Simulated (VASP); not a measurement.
# Ag (I4/mmm) in VASP: single point with r2SCAN

Aim: the single point of Ag with r2SCAN.

Everything below comes from runs of VASP 6.6.1. Logs are shortened: lines on timing, memory, paths and dates and some standing lists are left out, and cuts for length are marked.

### Step 1. The cell of the first run

Symmetry: I4/mmm, No. 139, tetragonal system. The conventional cell has a = 3.395 Å, b = 3.395 Å, c = 3.027 Å, α = 90.00°, β = 90.00°, γ = 90.00°. Within 3.7 Å of Ag (site symmetry 4/mmm) lie 14 Ag at 2.84 to 3.39 Å.

### Step 2. Single point, r2SCAN

Input file POSCAR:

```
Ag
1.0
   -1.6974079301      1.6974079301      1.5134496557
    1.6974079301     -1.6974079301      1.5134496557
    1.6974079301      1.6974079301     -1.5134496557
Ag
1
Direct
    0.0000000000      0.0000000000      0.0000000000
```

Input file INCAR.step1:

```
SYSTEM = Ag
ALGO = Normal ; EDIFF = 1E-4
ENCUT = 520 ; GGA = PE
ISMEAR = 0 ; LASPH = .True.
LCHARG = .False. ; LREAL = .False.
LWAVE = .True. ; NBANDS = 12
NELM = 80 ; PREC = Accurate
SIGMA = 0.1
```

Input file INCAR.step2:

```
SYSTEM = Ag
ALGO = Normal ; EDIFF = 1E-6
ENCUT = 520 ; ISIF = 2
ISMEAR = 0 ; ISTART = 1
LASPH = .True. ; LCHARG = .False.
LMIXTAU = .True. ; LREAL = .False.
LWAVE = .False. ; METAGGA = R2SCAN
NBANDS = 12 ; NELM = 80
PREC = Accurate ; SIGMA = 0.1
```

Input file KPOINTS:

```
k-points
0
Gamma
  18 18 18
  0 0 0
```

Potentials or basis: VASP PAW PBE potentials, release 64 (Ag).

Started as:

```bash
> cat potpaw_PBE.64/Ag/POTCAR > POTCAR
> cp INCAR.step1 INCAR
> mpirun -np 1 vasp_std > vasp.out
> cp INCAR.step2 INCAR
> mpirun -np 1 vasp_std > vasp.out
```

OUTCAR:

```text
SYSTEM = Ag
   EDIFF = 1E-6
   ENCUT = 520
   ISIF = 2
   ISMEAR = 0
   ISTART = 1
   LASPH = .True.
   LREAL = .False.
   METAGGA = R2SCAN
   NELM = 80
   PREC = Accurate

 ion  position               nearest neighbor table
   1  0.000  0.000  0.000-

  LATTYP: Found a body centered tetragonal cell.
 ALAT       =     3.3948158602
 C/A-ratio  =     0.8916240044

  Lattice vectors:

 A1 = (  -1.6974079301,   1.6974079301,   1.5134496557)
 A2 = (   1.6974079301,  -1.6974079301,   1.5134496557)
 A3 = (   1.6974079301,   1.6974079301,  -1.5134496557)

Analysis of symmetry for initial positions (statically):
=====================================================================
 Subroutine PRICEL returns:
 Original cell was already a primitive cell.

 Routine SETGRP: Setting up the symmetry group for a
 body centered tetragonal supercell.

 Subroutine GETGRP returns: Found 16 space group operations
 (whereof 16 operations were pure point group operations)
 out of a pool of 16 trial point group operations.

The static configuration has the point symmetry D_4h.

Analysis of symmetry for dynamics (positions and initial velocities):
=====================================================================
 Subroutine PRICEL returns:
 Original cell was already a primitive cell.

 Routine SETGRP: Setting up the symmetry group for a
 body centered tetragonal supercell.

 Subroutine GETGRP returns: Found 16 space group operations
 (whereof 16 operations were pure point group operations)
 out of a pool of 16 trial point group operations.

The dynamic configuration has the point symmetry D_4h.

 Subroutine INISYM returns: Found 16 space group operations
 (whereof 16 operations are pure point group operations),
 and found     1 'primitive' translations

----------------------------------------------------------------------------------------

                                     Primitive cell

  volume of cell :      17.4422

  direct lattice vectors                    reciprocal lattice vectors
    -1.697407930  1.697407930  1.513449656     0.000000000  0.294566787  0.330371082
     1.697407930 -1.697407930  1.513449656     0.294566787  0.000000000  0.330371082
     1.697407930  1.697407930 -1.513449656     0.294566787  0.294566787  0.000000000

  length of vectors
     2.837766238  2.837766238  2.837766238     0.442622462  0.442622462  0.416580345

  position of ions in fractional coordinates (direct lattice)
     0.000000000  0.000000000  0.000000000

  ion indices of the primitive-cell ions
   primitive index   ion index
                 1           1

----------------------------------------------------------------------------------------

 KPOINTS: k-points

Automatic generation of k-mesh.
 Grid dimensions read from file:
 generate k-points for:   18   18   18

 Generating k-lattice:

  Cartesian coordinates                     Fractional coordinates (reciprocal lattice)
     0.000000000  0.016364821  0.018353949     0.055555556 -0.000000000  0.000000000
     0.016364821  0.000000000  0.018353949    -0.000000000  0.055555556  0.000000000
     0.016364821  0.016364821  0.000000000     0.000000000  0.000000000  0.055555556

  Length of vectors
     0.024590137  0.024590137  0.023143353

  Shift w.r.t. Gamma in fractional coordinates (k-lattice)
     0.000000000  0.000000000  0.000000000

 Subroutine IBZKPT returns following result:
 ===========================================

 Found    480 irreducible k-points:

 Following reciprocal coordinates:
            Coordinates               Weight
  0.000000  0.000000  0.000000      1.000000
  0.055556  0.000000 -0.000000      8.000000
  0.111111  0.000000 -0.000000      8.000000
  0.166667  0.000000 -0.000000      8.000000
  0.222222  0.000000 -0.000000      8.000000
  0.277778 -0.000000  0.000000      8.000000
[... 16 lines left out ...]
 -0.277778  0.055556  0.000000     16.000000
 -0.222222  0.055556  0.000000     16.000000
 [... further k-points ...]
   k-points           NKPTS =    480   k-points in BZ     NKDIM =    480   number of bands    NBANDS=     12
   number of dos      NEDOS =    301   number of ions     NIONS =      1
   total plane-waves  NPLWV =  13824
   dimension x,y,z NGX =    24 NGY =   24 NGZ =   24
   dimension x,y,z NGXF=    48 NGYF=   48 NGZF=   48
   ions per type =               1
   NGX,Y,Z   is equivalent  to a cutoff of  14.06, 14.06, 14.06 a.u.
   NGXF,Y,Z  is equivalent  to a cutoff of  28.12, 28.12, 28.12 a.u.
 SYSTEM =  Ag
   PREC   = accura    normal or accurate (medium, high low for compatibility)
   ISTART =      1    job   : 0-new  1-cont  2-samecut
   ICHARG =      0    charge: 1-file 2-atom 10-const
   ISPIN  =      1    spin polarized calculation?
   LNONCOLLINEAR =      F non collinear calculations
   LSORBIT =      F    spin-orbit coupling
   LASPH  =      T    aspherical Exc in radial PAW
   ENCUT  =  520.0 eV  38.22 Ry    6.18 a.u.   5.28  5.28  5.28*2*pi/ulx,y,z
   NELM   =     80;   NELMIN=  2; NELMDL=  0     # of ELM steps
   EDIFF  = 0.1E-05   stopping-criterion for ELM
   LREAL  =      F    real-space projection
   EDIFFG = 0.1E-04   stopping-criterion for IOM
   NSW    =      0    number of steps for IOM
   IBRION =     -1    ionic relax: 0-MD 1-quasi-New 2-CG
   NFREE  =      0    steps in history (QN), initial steepest desc. (CG)
   ISIF   =      2    stress and relaxation
   ISYM   =      2    0-nonsym 1-usesym 2-fastsym
   POTIM  = 0.5000    time-step for ionic-motion
   TEBEG  =    0.0;   TEEND  =   0.0 temperature during run
   PSTRESS=    0.0 pullay stress
   NELECT =      11.0000    total number of electrons
   NUPDOWN=      -1.0000    fix difference up-down
   EMIN   =  10.00;   EMAX   =-10.00  energy-range for DOS
   EFERMI =   0.00;   METHOD = LEGACY
   ISMEAR =     0;   SIGMA  =   0.10  broadening in eV -4-tet -1-fermi 0-gaus
   EFERMI_NEDOS =   21; number of points for ismear=-14 and -15
   IALGO  =     38    algorithm
   IMIX   =      4    mixing-type and parameters
     AMIX     =   0.40;   BMIX     =  1.00
     AMIX_MAG =   1.60;   BMIX_MAG =  1.00
  volume/ion in A,a.u.               =      17.44       117.71
  Fermi-wavevector in a.u.,A,eV,Ry     =   1.403909  2.653003 26.816540  1.970960
  Thomas-Fermi vector in A             =   2.526524
   LORBIT       =      0    0 simple, 1 ext, 2 COOP (PROOUT), +10 PAW based schemes
   METAGGA = R2SCAN    functional components
   LHFCALC =     F    Hartree Fock is set to
   AEXX    =    0.0000 exact exchange contribution
   IVDW    =     0    specifies the selected vdW correction
   LEPSILON=     F    determine dielectric tensor
   LRPA    =     F    only Hartree local field effects (RPA)
 non-spin polarized calculation
 Gauss-broadening in eV      SIGMA  =   0.10
  energy-cutoff  :      520.00
  volume of cell :       17.44
 maximum number of plane-waves:       489
 NGX is ok and might be reduce to    24
   NGX = 11   NGY = 11   NGZ = 11

 number of electron      10.9999998 magnetization

 Free energy of the ion-electron system (eV)
  ---------------------------------------------------
  ext. energy  EPLUGINS =         0.00000000
  ---------------------------------------------------
  free energy    TOTEN  =       -21.32520220 eV

  energy without entropy =      -21.32400007  energy(sigma->0) =      -21.32460114

 E-fermi :   8.1555     XC(G=0): -12.8067

 val. band max:        8.1464969081   @ k =   0.5000   0.1111   0.0556
 cond. band min:       8.1634730977   @ k =  -0.0556  -0.4444   0.0556
 fundamental gap:      0.0169761896
 Fermi energy:         8.1555112065

 k-point     1 :       0.0000    0.0000    0.0000
  band No.  band energies     occupation
      1       0.3437      2.00000
      2       2.6270      2.00000
      3       3.1852      2.00000
      4       3.1852      2.00000
      5       3.8554      2.00000
      6       4.4916      2.00000
      7      25.9154      0.00000
      8      25.9154      0.00000
      9      28.3877      0.00000
     10      32.1505      0.00000
     11      32.1506      0.00000
     12      32.5378      0.00000

 k-point     2 :       0.0556    0.0000   -0.0000
  band No.  band energies     occupation
      1       0.4529      2.00000
      2       2.6480      2.00000
      3       3.1808      2.00000
      4       3.1927      2.00000
      5       3.8675      2.00000
      6       4.4662      2.00000
      7      25.8517      0.00000
      8      25.9707      0.00000
      9      28.0168      0.00000
     10      31.1343      0.00000
     11      31.4866      0.00000
     12      32.3574      0.00000

 k-point     3 :       0.1111    0.0000   -0.0000
  band No.  band energies     occupation
      1       0.7681      2.00000
      2       2.6700      2.00000
      3       3.1675      2.00000
      4       3.2574      2.00000
      5       3.9109      2.00000
      6       4.4019      2.00000
      7      25.5629      0.00000
      8      26.1138      0.00000
      9      26.8255      0.00000
     10      30.1642      0.00000
     11      30.3088      0.00000
     12      31.3042      0.00000
[... 286 lines left out ...]
 k-point    23 :      -0.2778    0.0556    0.0000
  band No.  band energies     occupation
      1       1.8528      2.00000
      2       2.4513      2.00000
      3       3.4212      2.00000
      4       4.0067      2.00000
      5       4.2058      2.00000
      6       4.3549      2.00000
      7      21.3805      0.00000
      8      23.1305      0.00000
      9      25.2621      0.00000
     10      27.6229      0.00000
     11      29.9957      0.00000
     12      32.4823      0.00000

 k-point    24 :      -0.2222    0.0556    0.0000
  band No.  band energies     occupation
      1       1.5121      2.00000
      2       2.5758      2.00000
      3       3.1518      2.00000
      4       3.7077      2.00000
      5       3.9741      2.00000
      6       4.3432      2.00000
      7      23.6089      0.00000
      8      23.9833      0.00000
      9      26.1692      0.00000
     10      27.9202      0.00000
     11      30.4814      0.00000
     12      31.6240      0.00000

 [... further k-points ...]

------------------------ aborting loop because EDIFF is reached ----------------------------------------

  FORCE on cell =-STRESS in cart. coord.  units (eV):
  Direction    XX          YY          ZZ          XY          YZ          ZX
  --------------------------------------------------------------------------------------
  -------------------------------------------------------------------------------------
  Total        0.0167116      0.0167116      0.0227794      0.0000000      0.0000000     -0.0000000
  in kB        1.5350681      1.5350681      2.0924349      0.0000000      0.0000000     -0.0000000
  external PRESSURE =       1.7208570 kB  Pullay stress =       0.0000000 kB

 VOLUME and BASIS-vectors are now :
 -----------------------------------------------------------------------------
  energy-cutoff  :      520.00
  volume of cell :       17.44
      direct lattice vectors                 reciprocal lattice vectors
    -1.697407930  1.697407930  1.513449656     0.000000000  0.294566787  0.330371082
     1.697407930 -1.697407930  1.513449656     0.294566787  0.000000000  0.330371082
     1.697407930  1.697407930 -1.513449656     0.294566787  0.294566787  0.000000000

 POSITION                                       TOTAL-FORCE (eV/Angst)
 -----------------------------------------------------------------------------------
      0.00000      0.00000      0.00000         0.000000      0.000000      0.000000
 -----------------------------------------------------------------------------------
    total drift:                               -0.000000      0.000000     -0.000000

  FREE ENERGIE OF THE ION-ELECTRON SYSTEM (eV)
  ---------------------------------------------------
  free  energy   TOTEN  =       -21.3252022018 eV

  energy  without entropy=      -21.3240000744  energy(sigma->0) =      -21.32460114
```

Wall time 5.1 min (1 thread of Intel Xeon 8259CL, shared host); peak memory 0.23 GiB.

Results:

| Property | Result |
| --- | --- |
| Free energy | -21.3252 eV |
| Pressure | 0.2 GPa |
| Band gap on the k mesh | zero (an odd number of electrons rules out a gap without spin polarisation) |

Caveat: the PAW data sets were made with another functional, which shifts forces and pressure a little.
